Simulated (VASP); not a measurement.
# PbSe (Fm-3m) in VASP: dielectric tensor with LDA

Aim: the dielectric tensor of PbSe with LDA.

Program: VASP 6.6.1. These are calculated values, not measurements. Logs are shortened: lines on timing, memory, paths and dates and some standing lists are left out, and cuts for length are marked.

## Step 1: The cell of the first run

Symmetry: Fm-3m, No. 225, cubic system. Conventional cell: a = 6.121 Å, b = 6.121 Å, c = 6.121 Å, α = 90.00°, β = 90.00°, γ = 90.00°. Pb (site symmetry m-3m) has 6 Se at 3.06 Å within 4.0 Å. Within 4.0 Å of Se (site symmetry m-3m) lie 6 Pb at 3.06 Å.

## Step 2: Dielectric tensor, LDA

File INCAR:

```
ALGO = Normal
EDIFF = 1E-8
ENCUT = 400
GGA_COMPAT = F
ISIF = 2
ISMEAR = 0
LASPH = T
LCHARG = F
LEPSILON = T
LREAL = F
LWAVE = F
NELM = 120
PREC = Accurate
SIGMA = 0.01
```

File KPOINTS:

```
k-points
0
Gamma
  6 6 6
```

File POSCAR:

```
PbSe
1.0
    0.0000000000      3.0606500000      3.0606500000
    3.0606500000      0.0000000000      3.0606500000
    3.0606500000      3.0606500000      0.0000000000
Pb Se
1 1
Direct
    0.0000000000      0.0000000000      0.0000000000
    0.5000000000      0.5000000000      0.5000000000
```

Potentials or basis: VASP PAW LDA potentials, release 64 (Pb_d, Se).

Run with:

```
$ cat potpaw_LDA.64/Pb_d/POTCAR potpaw_LDA.64/Se/POTCAR > POTCAR
$ mpirun -np 1 vasp_std > vasp.out
```

OUTCAR:

```text
EDIFF = 1E-8
   ENCUT = 400
   ISIF = 2
   ISMEAR = 0
   LASPH = T
   LEPSILON = T
   LREAL = F
   NELM = 120
   PREC = Accurate

 ion  position               nearest neighbor table
   1  0.000  0.000  0.000-   2 3.06   2 3.06   2 3.06   2 3.06   2 3.06   2 3.06
   2  0.500  0.500  0.500-   1 3.06   1 3.06   1 3.06   1 3.06   1 3.06   1 3.06

  LATTYP: Found a face centered cubic cell.
 ALAT       =     6.1213000000

  Lattice vectors:

 A1 = (   0.0000000000,   3.0606500000,   3.0606500000)
 A2 = (   3.0606500000,   0.0000000000,   3.0606500000)
 A3 = (   3.0606500000,   3.0606500000,   0.0000000000)

Analysis of symmetry for initial positions (statically):
=====================================================================
 Subroutine PRICEL returns:
 Original cell was already a primitive cell.

 Routine SETGRP: Setting up the symmetry group for a
 face centered cubic supercell.

 Subroutine GETGRP returns: Found 48 space group operations
 (whereof 48 operations were pure point group operations)
 out of a pool of 48 trial point group operations.

The static configuration has the point symmetry O_h .

Analysis of symmetry for dynamics (positions and initial velocities):
=====================================================================
 Subroutine PRICEL returns:
 Original cell was already a primitive cell.

 Routine SETGRP: Setting up the symmetry group for a
 face centered cubic supercell.

 Subroutine GETGRP returns: Found 48 space group operations
 (whereof 48 operations were pure point group operations)
 out of a pool of 48 trial point group operations.

The dynamic configuration has the point symmetry O_h .

 Subroutine INISYM returns: Found 48 space group operations
 (whereof 48 operations are pure point group operations),
 and found     1 'primitive' translations

----------------------------------------------------------------------------------------

                                     Primitive cell

  volume of cell :      57.3418

  direct lattice vectors                    reciprocal lattice vectors
     0.000000000  3.060650000  3.060650000    -0.163363991  0.163363991  0.163363991
     3.060650000  0.000000000  3.060650000     0.163363991 -0.163363991  0.163363991
     3.060650000  3.060650000  0.000000000     0.163363991  0.163363991 -0.163363991

  length of vectors
     4.328412740  4.328412740  4.328412740     0.282954733  0.282954733  0.282954733

  position of ions in fractional coordinates (direct lattice)
     0.000000000  0.000000000  0.000000000
     0.500000000  0.500000000  0.500000000

  ion indices of the primitive-cell ions
   primitive index   ion index
                 1           1
                 2           2

----------------------------------------------------------------------------------------

 KPOINTS: k-points

Automatic generation of k-mesh.
 Grid dimensions read from file:
 generate k-points for:    6    6    6

 Generating k-lattice:

  Cartesian coordinates                     Fractional coordinates (reciprocal lattice)
    -0.027227332  0.027227332  0.027227332     0.166666667  0.000000000  0.000000000
     0.027227332 -0.027227332  0.027227332     0.000000000  0.166666667  0.000000000
     0.027227332  0.027227332 -0.027227332     0.000000000  0.000000000  0.166666667

  Length of vectors
     0.047159122  0.047159122  0.047159122

  Shift w.r.t. Gamma in fractional coordinates (k-lattice)
     0.000000000  0.000000000  0.000000000

 Subroutine IBZKPT returns following result:
 ===========================================

 Found     16 irreducible k-points:

 Following reciprocal coordinates:
            Coordinates               Weight
  0.000000  0.000000  0.000000      1.000000
  0.166667  0.000000  0.000000      8.000000
  0.333333  0.000000  0.000000      8.000000
[... 65 lines left out ...]
  volume of cell :       57.34
 maximum number of plane-waves:      1056
   NGX = 15   NGY = 15   NGZ = 15

--------------------------------------- Ionic step        1  -------------------------------------------

 number of electron      20.0000009 magnetization

 E-fermi :   4.9537     XC(G=0):  -9.8461

 val. band max:        4.9068734227   @ k =   0.5000   0.0000   0.0000
 cond. band min:       5.0701812475   @ k =   0.5000   0.0000   0.0000
 fundamental gap:      0.1633078247
 Fermi energy:         4.9536916493

 k-point     1 :       0.0000    0.0000    0.0000
  band No.  band energies     occupation
      1     -11.8694      2.00000
      2     -11.8694      2.00000
      3     -11.8674      2.00000
      4     -11.8674      2.00000
      5     -11.8674      2.00000
      6      -8.7088      2.00000
      7      -1.4747      2.00000
      8       3.0379      2.00000
      9       3.0379      2.00000
     10       3.0379      2.00000
     11       9.5087      0.00000
     12       9.5087      0.00000
     13       9.5087      0.00000
     14      11.3830      0.00000
[... 241 lines left out ...]
      1     -11.9739      2.00000
      2     -11.8706      2.00000
      3     -11.8634      2.00000
      4     -11.8382      2.00000
      5     -11.8213      2.00000
      6      -7.2393      2.00000
      7      -3.0342      2.00000
      8       0.2493      2.00000
      9       1.1116      2.00000
     10       3.2689      2.00000
     11       7.7713      0.00000
     12       9.2073      0.00000
     13      10.3058      0.00000
     14      11.3640      0.00000

  FORCE on cell =-STRESS in cart. coord.  units (eV):
  Direction    XX          YY          ZZ          XY          YZ          ZX
  --------------------------------------------------------------------------------------
  -------------------------------------------------------------------------------------
  Total       -0.7416599     -0.7416599     -0.7416599     -0.0000000      0.0000000      0.0000000
  in kB      -20.7226063    -20.7226063    -20.7226063     -0.0000000      0.0000000      0.0000000
  external PRESSURE =     -20.7226063 kB  Pullay stress =       0.0000000 kB

 VOLUME and BASIS-vectors are now :
 -----------------------------------------------------------------------------
  energy-cutoff  :      400.00
  volume of cell :       57.34
      direct lattice vectors                 reciprocal lattice vectors
     0.000000000  3.060650000  3.060650000    -0.163363991  0.163363991  0.163363991
     3.060650000  0.000000000  3.060650000     0.163363991 -0.163363991  0.163363991
     3.060650000  3.060650000  0.000000000     0.163363991  0.163363991 -0.163363991

 POSITION                                       TOTAL-FORCE (eV/Angst)
 -----------------------------------------------------------------------------------
      0.00000      0.00000      0.00000        -0.000000      0.000000     -0.000000
      3.06065      3.06065      3.06065         0.000000     -0.000000      0.000000
 -----------------------------------------------------------------------------------
    total drift:                               -0.000000      0.000000      0.000000

  FREE ENERGIE OF THE ION-ELECTRON SYSTEM (eV)
  ---------------------------------------------------
  free  energy   TOTEN  =        -9.4487239395 eV

  energy  without entropy=       -9.4487239395  energy(sigma->0) =       -9.44872394

 HEAD OF MICROSCOPIC STATIC DIELECTRIC TENSOR (INDEPENDENT PARTICLE, excluding Hartree and local field effects)
 ------------------------------------------------------
         179.017786    -0.000000    -0.000000
           0.000000   179.017786    -0.000000
          -0.000000     0.000000   179.017786
 ------------------------------------------------------

 Free energy of the ion-electron system (eV)
  ---------------------------------------------------
  ---------------------------------------------------
  free energy    TOTEN  =       -27.58236349 eV

  energy without entropy =      -27.58236349

------------------------ aborting loop because EDIFF is reached ----------------------------------------

--------------------------------------- Ionic step        2  -------------------------------------------

------------------------ aborting loop because EDIFF is reached ----------------------------------------

--------------------------------------- Ionic step        3  -------------------------------------------

 Free energy of the ion-electron system (eV)
  ---------------------------------------------------
  ---------------------------------------------------
  free energy    TOTEN  =       -27.58234575 eV

  energy without entropy =      -27.58234575

------------------------ aborting loop because EDIFF is reached ----------------------------------------

 PIEZOELECTRIC TENSOR FIELD DIRECTION 3  (e Angst)
 -----------------------------------------------------------------------------
     0.00465  0.00000  0.00000           (  0.00001  0.00000  0.00000)
     0.00000  0.00465 -0.00000           (  0.00000  0.00001 -0.00000)
    -0.00000  0.00000 -0.00628           (  0.00000 -0.00000  0.00002)

 PIEZOELECTRIC TENSOR FIELD DIRECTION 3  (C/m^2)
 -----------------------------------------------------------------------------
     0.00130  0.00000  0.00000
     0.00000  0.00130 -0.00000
    -0.00000  0.00000 -0.00176

 MACROSCOPIC STATIC DIELECTRIC TENSOR (including local field effects in DFT)
 ------------------------------------------------------
         171.893679     0.000000     0.000000
           0.000000   171.893679     0.000000
          -0.000000     0.000000   171.893679
 ------------------------------------------------------

 PIEZOELECTRIC TENSOR (including local field effects)  for field in x, y, z        (e  Angst)
          XX          YY          ZZ          XY          YZ          ZX
  --------------------------------------------------------------------------------
  x     0.00000     0.00000     0.00000     0.00000     0.00000     0.00000
  y     0.00000     0.00000     0.00000     0.00000     0.00000     0.00000
  z     0.00000     0.00000     0.00000     0.00000     0.00000     0.00000

 PIEZOELECTRIC TENSOR (including local field effects)  for field in x, y, z        (C/m^2)
          XX          YY          ZZ          XY          YZ          ZX
  --------------------------------------------------------------------------------
  x     0.00000     0.00000     0.00000     0.00000     0.00000     0.00000
  y     0.00000     0.00000     0.00000     0.00000     0.00000     0.00000
  z     0.00000     0.00000     0.00000     0.00000     0.00000     0.00000

 BORN EFFECTIVE CHARGES (including local field effects) (in |e|, cummulative output)
 ---------------------------------------------------------------------------------
 ion    1
    1    -1.57113     0.00000     0.00000
    2     0.00000    -1.57113     0.00000
    3     0.00000     0.00000    -1.57113
 ion    2
    1     1.57113     0.00000     0.00000
    2     0.00000     1.57113     0.00000
    3     0.00000     0.00000     1.57113
```

It took 2.4 min on 1 thread of AMD EPYC (Zen 3), shared host; peak memory 0.15 GiB.

What came out:

```yaml
Band_gap_on_the_k_mesh: 0.16 eV
Electronic_dielectric_tensor_diagonal: 171.89
Born_charges_mean_of_the_diagonal: Pb -1.57; Se +1.57 e
```

Electronic dielectric tensor:
```
171.89   0.00   0.00
  0.00 171.89   0.00
  0.00   0.00 171.89
```

Born effective charge tensors (e):
atom 1, Pb
```
-1.57  0.00  0.00
 0.00 -1.57  0.00
 0.00  0.00 -1.57
```
atom 2, Se
```
1.57 0.00 0.00
0.00 1.57 0.00
0.00 0.00 1.57
```

Caveat: the gap is small at this level, which inflates the dielectric constant; spin-orbit coupling is left out, which moves the levels of the heavy elements.
